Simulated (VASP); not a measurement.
Here is a VASP 6.6.1 calculation.

The input INCAR:

```
SYSTEM = HgP3
  PREC = Accurate
  ENCUT = 500
  EDIFF = 1E-6
  ISMEAR = -1
  SIGMA = 0.0673
  LREAL = .FALSE.
  LASPH = .TRUE.
  NELM = 120
  ALGO = Normal
  ISIF = 2
  LWAVE = .FALSE.
  LCHARG = .TRUE.
  GGA = PE
  LELF = .TRUE.
  LVHAR = .TRUE.
  NBANDS = 22
  GGA_COMPAT = .FALSE.
```

KPOINTS

```
Automatic mesh
0
G
  6 6 6
  0 0 0
```

Contents of POSCAR:

```
HgP3
1.0
    0.0000000000      3.5778610000      3.5778610000
    3.5778610000      0.0000000000      3.5778610000
    3.5778610000      3.5778610000      0.0000000000
P Hg
3 1
Direct
    0.2500000000      0.2500000000      0.2500000000
    0.7500000000      0.7500000000      0.7500000000
    0.5000000000      0.5000000000      0.5000000000
    0.0000000000      0.0000000000      0.0000000000
```

Potentials or basis: VASP PAW PBE potentials, release 64 (P, Hg).

Run with:

```bash
$ cat potpaw_PBE.64/P/POTCAR potpaw_PBE.64/Hg/POTCAR > POTCAR
$ mpirun -np 1 vasp_std > vasp.out
```

Question: Estimate the band gap on the k mesh.

Answer: Zero (an odd number of electrons rules out a gap without spin polarisation).

Question: Estimate the pressure.

Answer: -11.9 GPa.

Caveat: the cell stands under tension; spin-orbit coupling is left out, which moves the levels of the heavy elements; an odd number of electrons without spin polarisation forces a metal; a magnetic or distorted state may lie lower.

Run time: the PBE single point behind this (4 atoms in its input) needed 52 s of wall time on one MPI rank of Intel Xeon 8481C. The host was shared with other jobs.
